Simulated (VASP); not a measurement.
# K (Fm-3m) in VASP: notebook

The runs below take K through single point, with LDA.

All numbers are computed with VASP 6.6.1; they aren't measurements. Logs are shortened: lines on timing, memory, paths and dates and some standing lists are left out, and cuts for length are marked.

### Step 1. The cell of the first run

The structure is cubic, space group Fm-3m (No. 225). Conventional cell: a = 4.047 Å, b = 4.047 Å, c = 4.047 Å, α = 90.00°, β = 90.00°, γ = 90.00°. K (site symmetry m-3m) has 12 K at 2.86 Å within 3.8 Å.

This isn't the form of K at room conditions, which is bcc.

### Step 2. Single point, LDA

The input, INCAR:

```
SYSTEM = K
PREC     = Accurate       ! precision mode
ENCUT    = 500            ! plane-wave cutoff, eV
EDIFF    = 1E-6           ! SCF threshold, eV
ISMEAR   = -1             ! smearing method
SIGMA    = 0.1            ! smearing width, eV
LREAL    = .False.        ! projectors in reciprocal space
LASPH    = .True.         ! aspherical terms in the spheres
NELM     = 120            ! most SCF steps
ALGO     = Normal         ! electronic algorithm
ISIF     = 2              ! what is computed and relaxed
LWAVE    = .False.        ! write WAVECAR
LCHARG   = .False.        ! write CHGCAR
GGA      = CA             ! functional
NBANDS   = 10             ! bands
GGA_COMPAT= .False.
```

The input, KPOINTS:

```
regular mesh
0
Gamma
  5 5 5
  0 0 0
```

The input, POSCAR:

```
K
1.0
    0.0000000000      2.0233784445      2.0233784445
    2.0233784445      0.0000000000      2.0233784445
    2.0233784445      2.0233784445      0.0000000000
K
1
Direct
    0.0000000000      0.0000000000      0.0000000000
```

Potentials or basis: VASP PAW LDA potentials, release 64 (K_sv).

Launch:

```console
cat potpaw_LDA.64/K_sv/POTCAR > POTCAR
mpirun -np 1 vasp_std > vasp.out
```

OUTCAR:

```text
SYSTEM = K
   PREC = Accurate
   ENCUT = 500
   EDIFF = 1E-6
   ISMEAR = -1
   LREAL = .False.
   LASPH = .True.
   NELM = 120
   ISIF = 2
   GGA = CA

 ion  position               nearest neighbor table
   1  0.000  0.000  0.000-

  LATTYP: Found a face centered cubic cell.
 ALAT       =     4.0467568890

  Lattice vectors:

 A1 = (   0.0000000000,   2.0233784445,   2.0233784445)
 A2 = (   2.0233784445,   0.0000000000,   2.0233784445)
 A3 = (   2.0233784445,   2.0233784445,   0.0000000000)

Analysis of symmetry for initial positions (statically):
=====================================================================
 Subroutine PRICEL returns:
 Original cell was already a primitive cell.

 Routine SETGRP: Setting up the symmetry group for a
 face centered cubic supercell.

 Subroutine GETGRP returns: Found 48 space group operations
 (whereof 48 operations were pure point group operations)
 out of a pool of 48 trial point group operations.

The static configuration has the point symmetry O_h .

Analysis of symmetry for dynamics (positions and initial velocities):
=====================================================================
 Subroutine PRICEL returns:
 Original cell was already a primitive cell.

 Routine SETGRP: Setting up the symmetry group for a
 face centered cubic supercell.

 Subroutine GETGRP returns: Found 48 space group operations
 (whereof 48 operations were pure point group operations)
 out of a pool of 48 trial point group operations.

The dynamic configuration has the point symmetry O_h .

 Subroutine INISYM returns: Found 48 space group operations
 (whereof 48 operations are pure point group operations),
 and found     1 'primitive' translations

----------------------------------------------------------------------------------------

                                     Primitive cell

  volume of cell :      16.5677

  direct lattice vectors                    reciprocal lattice vectors
     0.000000000  2.023378445  2.023378445    -0.247111459  0.247111459  0.247111459
     2.023378445  0.000000000  2.023378445     0.247111459 -0.247111459  0.247111459
     2.023378445  2.023378445  0.000000000     0.247111459  0.247111459 -0.247111459

  length of vectors
     2.861489238  2.861489238  2.861489238     0.428009603  0.428009603  0.428009603

  position of ions in fractional coordinates (direct lattice)
     0.000000000  0.000000000  0.000000000

[... 63 lines left out ...]
   NSW    =      0    number of steps for IOM
   IBRION =     -1    ionic relax: 0-MD 1-quasi-New 2-CG
   NFREE  =      0    steps in history (QN), initial steepest desc. (CG)
   ISIF   =      2    stress and relaxation
   ISYM   =      2    0-nonsym 1-usesym 2-fastsym
   POTIM  = 0.5000    time-step for ionic-motion
   TEBEG  =    0.0;   TEEND  =   0.0 temperature during run
   PSTRESS=    0.0 pullay stress
   NELECT =       9.0000    total number of electrons
   NUPDOWN=      -1.0000    fix difference up-down
   EMIN   =  10.00;   EMAX   =-10.00  energy-range for DOS
   EFERMI =   0.00;   METHOD = LEGACY
   ISMEAR =    -1;   SIGMA  =   0.10  broadening in eV -4-tet -1-fermi 0-gaus
   EFERMI_NEDOS =   21; number of points for ismear=-14 and -15
   IALGO  =     38    algorithm
   IMIX   =      4    mixing-type and parameters
     AMIX     =   0.40;   BMIX     =  1.00
     AMIX_MAG =   1.60;   BMIX_MAG =  1.00
  volume/ion in A,a.u.               =      16.57       111.80
  Fermi-wavevector in a.u.,A,eV,Ry     =   1.335781  2.524260 24.277018  1.784311
  Thomas-Fermi vector in A             =   2.464458
   LORBIT       =      0    0 simple, 1 ext, 2 COOP (PROOUT), +10 PAW based schemes
   GGA     = CA    functional components
   LHFCALC =     F    Hartree Fock is set to
   AEXX    =    0.0000 exact exchange contribution
   IVDW    =     0    specifies the selected vdW correction
   LEPSILON=     F    determine dielectric tensor
   LRPA    =     F    only Hartree local field effects (RPA)
 non-spin polarized calculation
  energy-cutoff  :      500.00
  volume of cell :       16.57
 maximum number of plane-waves:       432
 NGX is ok and might be reduce to    24

 number of electron       9.0000000 magnetization

 Free energy of the ion-electron system (eV)
  ---------------------------------------------------
  ext. energy  EPLUGINS =         0.00000000
  ---------------------------------------------------
  free energy    TOTEN  =         1.62523648 eV

  energy without entropy =        1.67622576  energy(sigma->0) =        1.65073112

 E-fermi :   6.6383     XC(G=0): -11.3608

 val. band max:        6.2194849328   @ k =   0.2000   0.2000   0.0000
 cond. band min:       6.7014681854   @ k =   0.4000   0.2000   0.0000
 fundamental gap:      0.4819832527
 Fermi energy:         6.6382864901

 k-point     1 :       0.0000    0.0000    0.0000
  band No.  band energies     occupation
      1     -27.3365      2.00000
      2      -8.4081      2.00000
      3      -8.4081      2.00000
      4      -8.4081      2.00000
      5       4.1919      2.00000
      6      10.7357      0.00000
      7      10.7357      0.00000
      8      10.7357      0.00000
      9      14.4750      0.00000
     10      14.4750      0.00000
[... 105 lines left out ...]
 k-point    10 :      -0.4000    0.4000    0.2000
  band No.  band energies     occupation
      1     -25.8991      2.00000
      2     -11.5114      2.00000
      3     -10.5566      2.00000
      4      -9.6338      2.00000
      5       6.7225      0.60209
      6       8.4351      0.00000
      7       9.9393      0.00000
      8      13.5275      0.00000
      9      16.5696      0.00000
     10      20.4407      0.00000

------------------------ aborting loop because EDIFF is reached ----------------------------------------

  FORCE on cell =-STRESS in cart. coord.  units (eV):
  Direction    XX          YY          ZZ          XY          YZ          ZX
  --------------------------------------------------------------------------------------
  -------------------------------------------------------------------------------------
  Total        4.2534551      4.2534551      4.2534551     -0.0000000     -0.0000000      0.0000000
  in kB      411.3306621    411.3306621    411.3306621     -0.0000000     -0.0000000      0.0000000
  external PRESSURE =     411.3306621 kB  Pullay stress =       0.0000000 kB

 VOLUME and BASIS-vectors are now :
 -----------------------------------------------------------------------------
  energy-cutoff  :      500.00
  volume of cell :       16.57
      direct lattice vectors                 reciprocal lattice vectors
     0.000000000  2.023378445  2.023378445    -0.247111459  0.247111459  0.247111459
     2.023378445  0.000000000  2.023378445     0.247111459 -0.247111459  0.247111459
     2.023378445  2.023378445  0.000000000     0.247111459  0.247111459 -0.247111459

 POSITION                                       TOTAL-FORCE (eV/Angst)
 -----------------------------------------------------------------------------------
      0.00000      0.00000      0.00000         0.000000      0.000000      0.000000
 -----------------------------------------------------------------------------------
    total drift:                               -0.000000      0.000000      0.000000

  FREE ENERGIE OF THE ION-ELECTRON SYSTEM (eV)
  ---------------------------------------------------
  free  energy   TOTEN  =         1.6252364769 eV

  energy  without entropy=        1.6762257612  energy(sigma->0) =        1.65073112
```

stdout:

```text
POSCAR found type information on POSCAR K
 POSCAR found :  1 types and       1 ions
 scaLAPACK will be used
 LDA part: xc-table for (Slater(with rela. corr.)+CA(PZ))
 , standard interpolation
 POSCAR, INCAR and KPOINTS ok, starting setup
 FFT: planning ... GRIDC
 FFT: planning ... GRID_SOFT
 FFT: planning ... GRID
 WAVECAR not read
 entering main loop
```

It took 10 s on 1 thread of AMD EPYC 7R13 (Zen 3), shared host; peak memory 0.09 GiB.

What came out:

* Free energy: 1.6252 eV
* Pressure: 41.1 GPa
* Band gap on the k mesh: zero (an odd number of electrons rules out a gap without spin polarisation)

Levels at points of the mesh, in eV from the Fermi level:
| k point | band 3 | band 4 | band 5 | band 6 | band 7 | band 8 |
| --- | --- | --- | --- | --- | --- | --- |
| (0.00, 0.00, 0.00) | -15.05 | -15.05 | -2.45 | 4.10 | 4.10 | 4.10 |

Caveat: the k points lie up to 0.54 Å⁻¹ apart, too coarse for converged energies and pressures of a metal.

### Step 3. Single point, LDA

This run uses another cell than the first one, of 13.00 Å³/atom.

The input, INCAR:

```
SYSTEM = K
PREC = Accurate ; ENCUT = 500
EDIFF = 1E-6 ; ISMEAR = -1
SIGMA = 0.1 ; LREAL = .False.
LASPH = .True. ; NELM = 120
ALGO = Normal ; ISIF = 2
LWAVE = .False. ; LCHARG = .True.
GGA = CA ; LELF = .True.
LVHAR = .True. ; NBANDS = 10
GGA_COMPAT = .False.
```

KPOINTS is that of step 2.

The input, POSCAR:

```
K
1.0
    0.0000000000      1.8661836069      1.8661836069
    1.8661836069      0.0000000000      1.8661836069
    1.8661836069      1.8661836069      0.0000000000
K
1
Direct
    0.0000000000      0.0000000000      0.0000000000
```

Potentials or basis: VASP PAW LDA potentials, release 64 (K_sv).

Launch:

```console
cat potpaw_LDA.64/K_sv/POTCAR > POTCAR
mpirun -np 1 vasp_std > vasp.out
```

OUTCAR:

```text
SYSTEM = K
   PREC = Accurate
   ENCUT = 500
   EDIFF = 1E-6
   ISMEAR = -1
   LREAL = .False.
   LASPH = .True.
   NELM = 120
   ISIF = 2
   GGA = CA

 ion  position               nearest neighbor table
   1  0.000  0.000  0.000-

  LATTYP: Found a face centered cubic cell.
 ALAT       =     3.7323672138

  Lattice vectors:

 A1 = (   0.0000000000,   1.8661836069,   1.8661836069)
 A2 = (   1.8661836069,   0.0000000000,   1.8661836069)
 A3 = (   1.8661836069,   1.8661836069,   0.0000000000)

Analysis of symmetry for initial positions (statically):
=====================================================================
 Subroutine PRICEL returns:
 Original cell was already a primitive cell.

 Routine SETGRP: Setting up the symmetry group for a
 face centered cubic supercell.

 Subroutine GETGRP returns: Found 48 space group operations
 (whereof 48 operations were pure point group operations)
 out of a pool of 48 trial point group operations.

The static configuration has the point symmetry O_h .

Analysis of symmetry for dynamics (positions and initial velocities):
=====================================================================
 Subroutine PRICEL returns:
 Original cell was already a primitive cell.

 Routine SETGRP: Setting up the symmetry group for a
 face centered cubic supercell.

 Subroutine GETGRP returns: Found 48 space group operations
 (whereof 48 operations were pure point group operations)
 out of a pool of 48 trial point group operations.

The dynamic configuration has the point symmetry O_h .

 Subroutine INISYM returns: Found 48 space group operations
 (whereof 48 operations are pure point group operations),
 and found     1 'primitive' translations

----------------------------------------------------------------------------------------

                                     Primitive cell

[... 95 lines left out ...]
  Fermi-wavevector in a.u.,A,eV,Ry     =   1.448298  2.736887 28.539137  2.097567
  Thomas-Fermi vector in A             =   2.566155
   LORBIT       =      0    0 simple, 1 ext, 2 COOP (PROOUT), +10 PAW based schemes
   GGA     = CA    functional components
   LHFCALC =     F    Hartree Fock is set to
   AEXX    =    0.0000 exact exchange contribution
   IVDW    =     0    specifies the selected vdW correction
   LEPSILON=     F    determine dielectric tensor
   LRPA    =     F    only Hartree local field effects (RPA)
 non-spin polarized calculation
  energy-cutoff  :      500.00
  volume of cell :       13.00
 maximum number of plane-waves:       333
   NGX =  9   NGY =  9   NGZ =  9

 number of electron       9.0000000 magnetization

 Free energy of the ion-electron system (eV)
  ---------------------------------------------------
  ext. energy  EPLUGINS =         0.00000000
  ---------------------------------------------------
  free energy    TOTEN  =         2.71956683 eV

  energy without entropy =        2.77674182  energy(sigma->0) =        2.74815432

 E-fermi :   8.4933     XC(G=0): -12.6080

 val. band max:        8.4620744882   @ k =   0.4000   0.2000   0.0000
 cond. band min:       8.8861408466   @ k =  -0.4000   0.4000   0.0000
 fundamental gap:      0.4240663584
 Fermi energy:         8.4932983525

 k-point     1 :       0.0000    0.0000    0.0000
  band No.  band energies     occupation
      1     -26.9147      2.00000
      2      -5.9551      2.00000
      3      -5.9551      2.00000
      4      -5.9551      2.00000
      5       8.0397      1.97878
      6      12.5480      0.00000
      7      12.5480      0.00000
      8      12.5480      0.00000
      9      17.1761      0.00000
     10      17.1761      0.00000
[... 105 lines left out ...]
 k-point    10 :      -0.4000    0.4000    0.2000
  band No.  band energies     occupation
      1     -24.2168      2.00000
      2     -10.8685      2.00000
      3      -9.4508      2.00000
      4      -8.0004      2.00000
      5       8.4409      1.25610
      6      10.4294      0.00000
      7      12.7107      0.00000
      8      16.5492      0.00000
      9      20.0349      0.00000
     10      25.8744      0.00000

------------------------ aborting loop because EDIFF is reached ----------------------------------------

  FORCE on cell =-STRESS in cart. coord.  units (eV):
  Direction    XX          YY          ZZ          XY          YZ          ZX
  --------------------------------------------------------------------------------------
  -------------------------------------------------------------------------------------
  Total        5.1823650      5.1823650      5.1823650      0.0000000     -0.0000000      0.0000000
  in kB      638.7714208    638.7714208    638.7714208      0.0000000     -0.0000000      0.0000000
  external PRESSURE =     638.7714208 kB  Pullay stress =       0.0000000 kB

 VOLUME and BASIS-vectors are now :
 -----------------------------------------------------------------------------
  energy-cutoff  :      500.00
  volume of cell :       13.00
      direct lattice vectors                 reciprocal lattice vectors
     0.000000000  1.866183607  1.866183607    -0.267926477  0.267926477  0.267926477
     1.866183607  0.000000000  1.866183607     0.267926477 -0.267926477  0.267926477
     1.866183607  1.866183607  0.000000000     0.267926477  0.267926477 -0.267926477

 POSITION                                       TOTAL-FORCE (eV/Angst)
 -----------------------------------------------------------------------------------
      0.00000      0.00000      0.00000        -0.000000     -0.000000     -0.000000
 -----------------------------------------------------------------------------------
    total drift:                               -0.000000     -0.000000     -0.000000

  FREE ENERGIE OF THE ION-ELECTRON SYSTEM (eV)
  ---------------------------------------------------
  free  energy   TOTEN  =         2.7195668262 eV

  energy  without entropy=        2.7767418170  energy(sigma->0) =        2.74815432
```

OSZICAR:

```text
N       E                     dE             d eps       ncg     rms          rms(c)
DAV:   1     0.603584512402E+02    0.60358E+02   -0.48859E+03   200   0.875E+02
DAV:   2     0.376103227224E+01   -0.56597E+02   -0.52621E+02   210   0.221E+02
DAV:   3     0.270150102689E+01   -0.10595E+01   -0.10552E+01   248   0.288E+01
DAV:   4     0.268505584035E+01   -0.16445E-01   -0.16427E-01   224   0.336E+00
DAV:   5     0.268401529148E+01   -0.10405E-02   -0.10405E-02   268   0.540E-01    0.949E+00
DAV:   6     0.271796157279E+01    0.33946E-01   -0.59143E-02   254   0.209E+00    0.542E+00
DAV:   7     0.271997119319E+01    0.20096E-02   -0.46250E-02   254   0.160E+00    0.784E-01
DAV:   8     0.271953158507E+01   -0.43961E-03   -0.31725E-03   276   0.591E-01    0.133E-01
DAV:   9     0.271957015129E+01    0.38566E-04   -0.39057E-05   282   0.754E-02    0.538E-02
DAV:  10     0.271956690949E+01   -0.32418E-05   -0.60759E-06   222   0.326E-02    0.226E-03
DAV:  11     0.271956682617E+01   -0.83314E-07   -0.13735E-07   112   0.380E-03
   1 F= 0.27195668E+01 E0= 0.27481543E+01  d E =-.571750E-01
```

stdout:

```text
POSCAR found type information on POSCAR K
 POSCAR found :  1 types and       1 ions
 scaLAPACK will be used
 LDA part: xc-table for (Slater(with rela. corr.)+CA(PZ))
 , standard interpolation
 POSCAR, INCAR and KPOINTS ok, starting setup
 FFT: planning ... GRIDC
 FFT: planning ... GRID_SOFT
 FFT: planning ... GRID
 WAVECAR not read
 entering main loop
```

It used 4.5 s of CPU time on 1 thread of AMD EPYC 7R13 Processor (Zen 3) (shared host).

What came out:

```
Free energy            : 2.7196 eV
Pressure               : 63.9 GPa
Band gap on the k mesh : zero (an odd number of electrons rules out a gap without spin polarisation)
```

Levels at points of the mesh, in eV from the Fermi level:
```tsv
k point	band 3	band 4	band 5	band 6	band 7	band 8
(0.00, 0.00, 0.00)	-14.45	-14.45	-0.45	4.05	4.05	4.05
```

Caveat: the k points lie up to 0.58 Å⁻¹ apart, too coarse for converged energies and pressures of a metal.

### Step 4. Single point, LDA

This run uses another cell than the first one, of 25.59 Å³/atom.

The input, INCAR:

```
ALGO     = Normal         # electronic algorithm
EDIFF    = 1E-6           # SCF threshold, eV
ENCUT    = 500            # plane-wave cutoff, eV
GGA      = CA             # functional
GGA_COMPAT= False        
ISIF     = 2              # what is computed and relaxed
ISMEAR   = -1             # smearing method
LASPH    = True           # aspherical terms in the spheres
LCHARG   = False          # write CHGCAR
LREAL    = False          # projectors in reciprocal space
LWAVE    = False          # write WAVECAR
NBANDS   = 10             # bands
NELM     = 120            # most SCF steps
PREC     = Accurate       # precision mode
SIGMA    = 0.1            # smearing width, eV
```

The input, KPOINTS:

```
k-points
0
Gamma
  5 5 5
```

The input, POSCAR:

```
K
1.0
    0.0000000000      2.3389670191      2.3389670191
    2.3389670191      0.0000000000      2.3389670191
    2.3389670191      2.3389670191      0.0000000000
K
1
Direct
    0.0000000000      0.0000000000      0.0000000000
```

Launch:

```console
cat potpaw_LDA.64/K_sv/POTCAR > POTCAR
mpirun -np 1 vasp_std > vasp.out
```

It took 6.2 s on 1 thread of AMD EPYC 7R13 (Zen 3), shared host; peak memory 0.09 GiB.

Results (log left out):

- Free energy: 0.0366 eV
- Pressure: 20.1 GPa
- Band gap on the k mesh: zero (an odd number of electrons rules out a gap without spin polarisation)

Levels at points of the mesh, in eV from the Fermi level:
```csv
k point,band 2,band 3,band 4,band 5,band 6,band 7,band 8,band 9
"(0.00, 0.00, 0.00)",-15.07,-15.07,-15.07,-3.30,4.55,4.55,4.55,7.16
```

Caveat: the k points lie up to 0.47 Å⁻¹ apart, too coarse for converged energies and pressures of a metal.

[end of part 1 of 2]

The gap in the log of VASP goes by the Fermi energy; the results here count the filled bands.